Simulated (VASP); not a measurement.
# SiGe (P1) in VASP: further runs

The runs below take SiGe through single point, with r2SCAN.

All numbers are computed with VASP 6.6.1; they aren't measurements. Logs are shortened: lines on timing, memory, paths and dates and some standing lists are left out, and cuts for length are marked.

## 1. The cell of the first run

The typed cell holds 4 atoms: a = 6.789 Å, b = 6.789 Å, c = 6.789 Å, α = 33.59°, β = 33.59°, γ = 33.59°.

## 2. Single point, r2SCAN

POSCAR reads:

```
SiGe
1.0
    1.9620006346      1.1327615945      6.4003360102
   -1.9620006346      1.1327615945      6.4003360102
    0.0000000000     -2.2655231891      6.4003360102
Si Ge
2 2
Direct
    0.4559330327      0.4456292643      0.4219079062
    0.5664304988      0.5571909504      0.5618769344
    0.9315771090      0.9329960688      0.9435281423
    0.0597753177      0.0659134401      0.0627419743
```

INCAR.step1 reads:

```
SYSTEM = SiGe
PREC = Accurate ; ENCUT = 520
ISMEAR = -1 ; SIGMA = 0.026
LREAL = .False. ; LASPH = .True.
NELM = 80 ; NBANDS = 26
GGA = PE ; ALGO = Normal
EDIFF = 1E-4 ; LWAVE = .True.
LCHARG = .False.
```

INCAR.step2 reads:

```
SYSTEM = SiGe
PREC = Accurate ; ENCUT = 520
EDIFF = 1E-7 ; ISMEAR = -1
SIGMA = 0.026 ; LREAL = .False.
LASPH = .True. ; NELM = 80
ALGO = Normal ; ISIF = 2
LWAVE = .False. ; LCHARG = .True.
METAGGA = R2SCAN ; LMIXTAU = .True.
LELF = .True. ; LVHAR = .True.
NBANDS = 26 ; ISTART = 1
```

KPOINTS reads:

```
Automatic mesh
0
Gamma
  4 4 4
  0 0 0
```

Potentials or basis: VASP PAW PBE potentials, release 64 (Si, Ge_d).

Started as:

```bash
$ cat potpaw_PBE.64/Si/POTCAR potpaw_PBE.64/Ge_d/POTCAR > POTCAR
$ cp INCAR.step1 INCAR
$ mpirun -np 1 vasp_std > vasp.out
$ cp INCAR.step2 INCAR
$ mpirun -np 1 vasp_std > vasp.out
```

OUTCAR:

```text
SYSTEM = SiGe
   PREC = Accurate
   ENCUT = 520
   EDIFF = 1E-7
   ISMEAR = -1
   LREAL = .False.
   LASPH = .True.
   NELM = 80
   ISIF = 2
   METAGGA = R2SCAN
   ISTART = 1

 ion  position               nearest neighbor table
   1  0.456  0.446  0.422-   2 2.32   4 2.37   4 2.42   4 2.49
   2  0.566  0.557  0.562-   1 2.32   3 2.37   3 2.39   3 2.43
   3  0.932  0.933  0.944-   2 2.37   2 2.39   2 2.43   4 2.43
   4  0.060  0.066  0.063-   1 2.37   1 2.42   3 2.43   1 2.49

  LATTYP: Found a trigonal (rhomboedric) cell.
 ALAT       =     6.7894695200
 COS(alpha) =     0.8329845697

  Lattice vectors:

 A1 = (   1.9620006346,   1.1327615945,   6.4003360102)
 A2 = (  -1.9620006346,   1.1327615945,   6.4003360102)
 A3 = (   0.0000000000,  -2.2655231891,   6.4003360102)

Analysis of symmetry for initial positions (statically):
=====================================================================
 Subroutine PRICEL returns:
 Original cell was already a primitive cell.

 Routine SETGRP: Setting up the symmetry group for a
 trigonal (rhombohedral) supercell.

 Subroutine GETGRP returns: Found  1 space group operations
 (whereof  1 operations were pure point group operations)
 out of a pool of 12 trial point group operations.

The static configuration has the point symmetry C_1 .

Analysis of symmetry for dynamics (positions and initial velocities):
=====================================================================
 Subroutine PRICEL returns:
 Original cell was already a primitive cell.

 Routine SETGRP: Setting up the symmetry group for a
 trigonal (rhombohedral) supercell.

 Subroutine GETGRP returns: Found  1 space group operations
 (whereof  1 operations were pure point group operations)
 out of a pool of 12 trial point group operations.

The dynamic configuration has the point symmetry C_1 .

 Subroutine INISYM returns: Found  1 space group operations
 (whereof  1 operations are pure point group operations),
 and found     1 'primitive' translations

----------------------------------------------------------------------------------------

                                     Primitive cell

  volume of cell :      85.3477

  direct lattice vectors                    reciprocal lattice vectors
     1.962000635  1.132761595  6.400336010     0.254841916  0.147133049  0.052080599
    -1.962000635  1.132761595  6.400336010    -0.254841916  0.147133049  0.052080599
     0.000000000 -2.265523189  6.400336010     0.000000000 -0.294266097  0.052080599

  length of vectors
     6.789469520  6.789469520  6.789469520     0.298839296  0.298839296  0.298839296

  position of ions in fractional coordinates (direct lattice)
     0.455933033  0.445629264  0.421907906
     0.566430499  0.557190950  0.561876934
     0.931577109  0.932996069  0.943528142
     0.059775318  0.065913440  0.062741974

  ion indices of the primitive-cell ions
   primitive index   ion index
                 1           1
                 2           2
                 3           3
                 4           4

----------------------------------------------------------------------------------------

 KPOINTS: Automatic mesh

Automatic generation of k-mesh.
 Grid dimensions read from file:
 generate k-points for:    4    4    4

 Generating k-lattice:

  Cartesian coordinates                     Fractional coordinates (reciprocal lattice)
     0.063710479  0.036783262  0.013020150     0.250000000 -0.000000000  0.000000000
    -0.063710479  0.036783262  0.013020150    -0.000000000  0.250000000  0.000000000
     0.000000000 -0.073566524  0.013020150     0.000000000  0.000000000  0.250000000

  Length of vectors
     0.074709824  0.074709824  0.074709824

  Shift w.r.t. Gamma in fractional coordinates (k-lattice)
     0.000000000  0.000000000  0.000000000

 Subroutine IBZKPT returns following result:
 ===========================================

 Found     36 irreducible k-points:

 Following reciprocal coordinates:
            Coordinates               Weight
  0.000000  0.000000  0.000000      1.000000
  0.250000  0.000000  0.000000      2.000000
  0.000000  0.250000  0.000000      2.000000
 -0.000000 -0.000000  0.250000      2.000000
  0.500000  0.000000  0.000000      1.000000
  0.000000  0.500000  0.000000      1.000000
[... 16 lines left out ...]
  0.250000  0.250000  0.250000      2.000000
  0.500000  0.250000  0.250000      2.000000
 [... further k-points ...]
   k-points           NKPTS =     36   k-points in BZ     NKDIM =     36   number of bands    NBANDS=     26
   number of dos      NEDOS =    301   number of ions     NIONS =      4
   total plane-waves  NPLWV = 125000
   dimension x,y,z NGX =    50 NGY =   50 NGZ =   50
   dimension x,y,z NGXF=   100 NGYF=  100 NGZF=  100
   ions per type =               2   2
   NGX,Y,Z   is equivalent  to a cutoff of  12.24, 12.24, 12.24 a.u.
   NGXF,Y,Z  is equivalent  to a cutoff of  24.49, 24.49, 24.49 a.u.
 SYSTEM =  SiGe
   PREC   = accura    normal or accurate (medium, high low for compatibility)
   ISTART =      1    job   : 0-new  1-cont  2-samecut
   ICHARG =      0    charge: 1-file 2-atom 10-const
   ISPIN  =      1    spin polarized calculation?
   LNONCOLLINEAR =      F non collinear calculations
   LSORBIT =      F    spin-orbit coupling
   LASPH  =      T    aspherical Exc in radial PAW
   ENCUT  =  520.0 eV  38.22 Ry    6.18 a.u.  12.62 12.62 12.62*2*pi/ulx,y,z
   NELM   =     80;   NELMIN=  2; NELMDL=  0     # of ELM steps
   EDIFF  = 0.1E-06   stopping-criterion for ELM
   LREAL  =      F    real-space projection
   EDIFFG = 0.1E-05   stopping-criterion for IOM
   NSW    =      0    number of steps for IOM
   IBRION =     -1    ionic relax: 0-MD 1-quasi-New 2-CG
   NFREE  =      0    steps in history (QN), initial steepest desc. (CG)
   ISIF   =      2    stress and relaxation
   ISYM   =      2    0-nonsym 1-usesym 2-fastsym
   POTIM  = 0.5000    time-step for ionic-motion
   TEBEG  =    0.0;   TEEND  =   0.0 temperature during run
   PSTRESS=    0.0 pullay stress
   NELECT =      36.0000    total number of electrons
   NUPDOWN=      -1.0000    fix difference up-down
   EMIN   =  10.00;   EMAX   =-10.00  energy-range for DOS
   EFERMI =   0.00;   METHOD = LEGACY
   ISMEAR =    -1;   SIGMA  =   0.03  broadening in eV -4-tet -1-fermi 0-gaus
   EFERMI_NEDOS =   21; number of points for ismear=-14 and -15
   IALGO  =     38    algorithm
   IMIX   =      4    mixing-type and parameters
     AMIX     =   0.40;   BMIX     =  1.00
     AMIX_MAG =   1.60;   BMIX_MAG =  1.00
  volume/ion in A,a.u.               =      21.34       143.99
  Fermi-wavevector in a.u.,A,eV,Ry     =   1.227755  2.320121 20.509187  1.507383
  Thomas-Fermi vector in A             =   2.362707
   LORBIT       =      0    0 simple, 1 ext, 2 COOP (PROOUT), +10 PAW based schemes
   METAGGA = R2SCAN    functional components
   LHFCALC =     F    Hartree Fock is set to
   AEXX    =    0.0000 exact exchange contribution
   IVDW    =     0    specifies the selected vdW correction
   LEPSILON=     F    determine dielectric tensor
   LRPA    =     F    only Hartree local field effects (RPA)
 non-spin polarized calculation
  energy-cutoff  :      520.00
  volume of cell :       85.35
 maximum number of plane-waves:      2322
   NGX = 25   NGY = 25   NGZ = 25

 number of electron      36.0000002 magnetization

 Free energy of the ion-electron system (eV)
  ---------------------------------------------------
  ext. energy  EPLUGINS =         0.00000000
  ---------------------------------------------------
  free energy    TOTEN  =       -44.98949713 eV

  energy without entropy =      -44.98945927  energy(sigma->0) =      -44.98947820

 E-fermi :   5.6412     XC(G=0): -10.3594

 val. band max:        5.4919045644   @ k =   0.0000   0.0000   0.0000
 cond. band min:       5.8117940355   @ k =   0.5000   0.5000   0.0000
 fundamental gap:      0.3198894711
 Fermi energy:         5.6411657332

 k-point     1 :       0.0000    0.0000    0.0000
  band No.  band energies     occupation
      1     -19.9544      2.00000
      2     -19.8721      2.00000
      3     -19.8707      2.00000
      4     -19.8406      2.00000
      5     -19.8392      2.00000
      6     -19.7214      2.00000
[... 18 lines left out ...]
     25       9.2237      0.00000
     26      13.0542      0.00000

 k-point     2 :       0.2500    0.0000    0.0000
  band No.  band energies     occupation
      1     -19.9519      2.00000
      2     -19.8732      2.00000
      3     -19.8715      2.00000
      4     -19.8412      2.00000
      5     -19.8353      2.00000
      6     -19.7227      2.00000
[... 18 lines left out ...]
     25      11.1668      0.00000
     26      12.5246      0.00000

 k-point     3 :       0.0000    0.2500    0.0000
  band No.  band energies     occupation
      1     -19.9519      2.00000
      2     -19.8744      2.00000
      3     -19.8705      2.00000
      4     -19.8408      2.00000
      5     -19.8355      2.00000
      6     -19.7217      2.00000
[... 18 lines left out ...]
     25      11.1955      0.00000
     26      12.5299      0.00000

 k-point     4 :      -0.0000   -0.0000    0.2500
  band No.  band energies     occupation
      1     -19.9519      2.00000
      2     -19.8744      2.00000
      3     -19.8705      2.00000
      4     -19.8400      2.00000
      5     -19.8362      2.00000
      6     -19.7194      2.00000
[... 18 lines left out ...]
     25      11.2844      0.00000
     26      12.5530      0.00000
[... 496 lines left out ...]
      1     -19.9493      2.00000
      2     -19.8753      2.00000
      3     -19.8715      2.00000
      4     -19.8420      2.00000
      5     -19.8311      2.00000
      6     -19.7244      2.00000
[... 18 lines left out ...]
     25      15.4994      0.00000
     26      15.7049      0.00000

 k-point    23 :       0.2500    0.2500    0.2500
  band No.  band energies     occupation
      1     -19.9543      2.00000
      2     -19.8722      2.00000
      3     -19.8707      2.00000
      4     -19.8407      2.00000
      5     -19.8392      2.00000
      6     -19.7214      2.00000
[... 18 lines left out ...]
     25       9.4341      0.00000
     26      13.3134      0.00000

 k-point    24 :       0.5000    0.2500    0.2500
  band No.  band energies     occupation
      1     -19.9517      2.00000
      2     -19.8732      2.00000
      3     -19.8715      2.00000
      4     -19.8413      2.00000
      5     -19.8354      2.00000
      6     -19.7227      2.00000
[... 18 lines left out ...]
     25      11.4133      0.00000
     26      11.5441      0.00000

 [... further k-points ...]

------------------------ aborting loop because EDIFF is reached ----------------------------------------

  FORCE on cell =-STRESS in cart. coord.  units (eV):
  Direction    XX          YY          ZZ          XY          YZ          ZX
  --------------------------------------------------------------------------------------
  -------------------------------------------------------------------------------------
  Total        0.3091890     -0.0706755      0.1561723      0.0634618     -0.1496746     -0.1016079
  in kB        5.8042068     -1.3267452      2.9317233      1.1913281     -2.8097447     -1.9074193
  external PRESSURE =       2.4697283 kB  Pullay stress =       0.0000000 kB

 VOLUME and BASIS-vectors are now :
 -----------------------------------------------------------------------------
  energy-cutoff  :      520.00
  volume of cell :       85.35
      direct lattice vectors                 reciprocal lattice vectors
     1.962000635  1.132761595  6.400336010     0.254841916  0.147133049  0.052080599
    -1.962000635  1.132761595  6.400336010    -0.254841916  0.147133049  0.052080599
     0.000000000 -2.265523189  6.400336010     0.000000000 -0.294266097  0.052080599

 POSITION                                       TOTAL-FORCE (eV/Angst)
 -----------------------------------------------------------------------------------
      0.02022      0.06541      8.47065        -0.406129     -0.736683     -0.676927
      0.01813     -0.00015     10.78776        -0.236555     -0.257840      0.121454
     -0.00278     -0.02547     17.97279         0.234961      0.309136     -0.059710
     -0.01204      0.00023      1.20602         0.407723      0.685387      0.615184
 -----------------------------------------------------------------------------------
    total drift:                                0.000188     -0.000402      0.008270

  FREE ENERGIE OF THE ION-ELECTRON SYSTEM (eV)
  ---------------------------------------------------
  free  energy   TOTEN  =       -44.9894971331 eV

  energy  without entropy=      -44.9894592745  energy(sigma->0) =      -44.98947820
```

It took 7.9 min on 1 thread of Intel Xeon Platinum 8559C (Emerald Rapids), shared host; peak memory 0.39 GiB.

Results:

```yaml
Free_energy: -44.9895 eV
Pressure: 0.2 GPa
Largest_force: 1.080 eV/Å
Band_gap_on_the_k_mesh: 0.32 eV, indirect (least direct gap 1.00 eV)
```

Forces on the atoms (eV/Å):
```
Si  -0.406 -0.737 -0.677
Si  -0.237 -0.258  0.121
Ge   0.235  0.309 -0.060
Ge   0.408  0.685  0.615
```

Stress tensor (GPa, compression positive):
```
 0.58  0.12 -0.19
 0.12 -0.13 -0.28
-0.19 -0.28  0.29
```

Caveat: the k points lie up to 0.47 Å⁻¹ apart; the PAW data sets were made with another functional, which shifts forces and pressure a little. A k mesh can miss the band edges.

## 3. Single point, r2SCAN

POSCAR reads:

```
SiGe
1.0
    1.9620006346      1.1327615945      6.4003360102
   -1.9620006346      1.1327615945      6.4003360102
    0.0000000000     -2.2655231891      6.4003360102
Si Ge
2 2
Direct
    0.4477756993      0.4517563301      0.4200029117
    0.5596404912      0.5533046115      0.5773842773
    0.9298213388      0.9257387713      0.9526171436
    0.0673107446      0.0723041171      0.0483933927
```

INCAR.step1 reads:

```
PREC = Accurate
ENCUT = 520
ISMEAR = -1
SIGMA = 0.026
LREAL = False
LASPH = True
NELM = 60
NBANDS = 26
GGA = PE
ALGO = Normal
EDIFF = 1E-4
LWAVE = True
LCHARG = False
```

INCAR.step2 reads:

```
PREC = Accurate
ENCUT = 520
EDIFF = 1E-7
ISMEAR = -1
SIGMA = 0.026
LREAL = False
LASPH = True
NELM = 60
ALGO = Normal
ISIF = 2
LWAVE = False
LCHARG = False
METAGGA = R2SCAN
LMIXTAU = True
NBANDS = 26
ISTART = 1
```

KPOINTS reads:

```
Automatic mesh
0
Gamma
  4 4 4
```

Potentials or basis: VASP PAW PBE potentials, release 64 (Si, Ge_d).

Started as:

```bash
$ cat potpaw_PBE.64/Si/POTCAR potpaw_PBE.64/Ge_d/POTCAR > POTCAR
$ cp INCAR.step1 INCAR
$ mpirun -np 1 vasp_std > vasp.out
$ cp INCAR.step2 INCAR
$ mpirun -np 1 vasp_std > vasp.out
```

Run time: 7.9 min. Hardware: 1 thread of Intel Xeon Platinum 8559C (Emerald Rapids), shared host; peak memory 0.39 GiB.

The run converged. Its results:

- Free energy: -45.0188 eV
- Pressure: 0.0 GPa
- Largest force: 0.586 eV/Å
- Band gap on the k mesh: 0.55 eV, indirect (least direct gap 1.13 eV)

Forces on the atoms (eV/Å):
```
Si  -0.005 -0.307 -0.085
Si  -0.072 -0.018 -0.540
Ge   0.050  0.151  0.066
Ge   0.028  0.175  0.559
```

Stress tensor (GPa, compression positive):
```
 0.65 -0.03  0.00
-0.03  0.43  0.06
 0.00  0.06 -0.97
```

Levels at points of the mesh, in eV from the valence-band top:
| k point | band 14 | band 15 | band 16 | band 17 | band 18 | band 19 | band 20 | band 21 | band 22 | band 23 |
| --- | --- | --- | --- | --- | --- | --- | --- | --- | --- | --- |
| (0.00, 0.00, 0.00) | -1.48 | -1.47 | -0.10 | -0.08 | 0.00 | 1.13 | 2.07 | 2.62 | 2.65 | 2.67 |
| (0.50, 0.00, 0.00) | -6.86 | -3.89 | -3.77 | -2.66 | -2.33 | 1.52 | 1.83 | 4.62 | 4.88 | 5.74 |
| (0.00, 0.50, 0.00) | -6.88 | -3.90 | -3.75 | -2.65 | -2.33 | 1.54 | 1.83 | 4.57 | 4.93 | 5.69 |
| (0.00, 0.00, 0.50) | -6.74 | -3.88 | -3.77 | -2.64 | -2.37 | 1.55 | 1.78 | 4.66 | 4.85 | 5.78 |
| (0.50, 0.50, 0.00) | -7.46 | -3.21 | -3.16 | -1.45 | -1.43 | 0.55 | 0.89 | 1.48 | 3.71 | 3.74 |
| (0.50, 0.00, 0.50) | -7.54 | -3.21 | -3.19 | -1.45 | -1.41 | 0.65 | 0.94 | 1.39 | 3.72 | 3.75 |
| (0.00, 0.50, 0.50) | -7.53 | -3.21 | -3.19 | -1.46 | -1.40 | 0.64 | 0.93 | 1.41 | 3.71 | 3.75 |
| (0.50, 0.50, 0.50) | -4.22 | -1.13 | -1.08 | -0.82 | -0.72 | 1.43 | 1.78 | 3.51 | 3.68 | 3.76 |

Caveat: the k points lie up to 0.47 Å⁻¹ apart; the PAW data sets were made with another functional, which shifts forces and pressure a little. r2SCAN opens gaps a little over a GGA but as a rule still falls short of measured ones.
